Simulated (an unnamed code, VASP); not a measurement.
One calculation of TiAl2, two programs

The input INCAR:

```
SYSTEM = TiAl2
PREC = Accurate ; ENCUT = 520
EDIFF = 1E-6 ; ISMEAR = 0
SIGMA = 0.15 ; LREAL = .False.
LASPH = .True. ; NELM = 100
ALGO = Fast ; ISIF = 2
LWAVE = .False. ; LCHARG = .False.
GGA = PS ; NBANDS = 27
```

File KPOINTS:

```
Automatic mesh
0
Gamma
  14 14 12
  0 0 0
```

File POSCAR:

```
TiAl2
1.0
    1.9015755909     -5.8756197550      0.0000000000
    1.9015755909      5.8756197550      0.0000000000
    0.0000000000      0.0000000000      4.1710462271
Ti Al
2 4
Direct
    0.6562199823      0.3437800177      0.0000000000
    0.3437800177      0.6562199823      0.0000000000
    0.0000000000      0.0000000000      0.0000000000
    0.8270962381      0.1729037619      0.5000000000
    0.1729037619      0.8270962381      0.5000000000
    0.5000000000      0.5000000000      0.5000000000
```

Input for the unnamed code:

```yaml
crystal:
  lattice:
    - [1.9015755909, -5.875619755, 0.0]
    - [1.9015755909, 5.875619755, 0.0]
    - [0.0, 0.0, 4.1710462271]
  atoms:
    - { symbol: Ti, position: [0.6562199823, 0.3437800177, 0.0] }
    - { symbol: Ti, position: [0.3437800177, 0.6562199823, 0.0] }
    - { symbol: Al, position: [0.0, 0.0, 0.0] }
    - { symbol: Al, position: [0.8270962381, 0.1729037619, 0.5] }
    - { symbol: Al, position: [0.1729037619, 0.8270962381, 0.5] }
    - { symbol: Al, position: [0.5, 0.5, 0.5] }
basis:
  ecutwfc: 420
kpoints:
  mp_grid: { grid: [14, 14, 12] }
hamiltonian:
  xc: pbesol
scf:
  occupations: { method: gaussian, width: 0.15 }
output:
  forces: true
  stress: true
  eigenvalues: true
  write_density: true
  write_potential: true
  elf: true
  volumetric_format: npy
```

Change from the starting cell: strain -0.025 along x and y, +0.050 along z, atoms carried along.

Alike in both runs: task single point; functional PBEsol; k mesh 14 × 14 × 12; occupations gaussian, width 0.15 eV; no spin polarisation.

```csv
,VASP,unnamed code
version,VASP 6.6.1,unnamed code
potentials or method,"VASP PAW PBE potentials, release 64 (Ti_sv, Al)","scalar-relativistic, plane waves, PAW"
plane-wave cutoff (eV),520,420
valence electrons in the cell,36,36
```

|  | VASP | unnamed code | unnamed code less VASP |
| --- | --- | --- | --- |
| gap on the k mesh at the Fermi level (eV) | none | none | - |
| pressure (GPa) | 0.8 | 0.7 | -0.10 |
| traceless stress, the component that is largest in VASP (GPa) | -7.16 | -7.15 | +0.010 |
| rms of the force components (eV/Å) | 0.104 | 0.102 | -0.0025 |

VASP's potentials were made for PBE, not for PBEsol. Atom by atom the forces differ by 0.003 eV/Å (rms over components). A gap of «none» marks a metal or a gap that the smearing closes. With one functional, cell and mesh, what is left measures potentials, basis and numerics.

How long it took:

|  | unnamed code | VASP |
| --- | --- | --- |
| wall time | 55 s | not given |
| run on | 2 threads | 1 core |
| processor | Arm Neoverse N1 | Intel Xeon 6975P-C (Granite Rapids) |
| launch command | `dft run input.yaml --threads 2 --pin off --max-ram 5120MiB --backend cpu --events-out ev --progress --plain --runs-dir out` | `mpirun -np 1 vasp_std > vasp.out` |

Each run was timed once on a shared host, so it is rough. A run may also have computed things that aren't shown. The unnamed code was a development build.
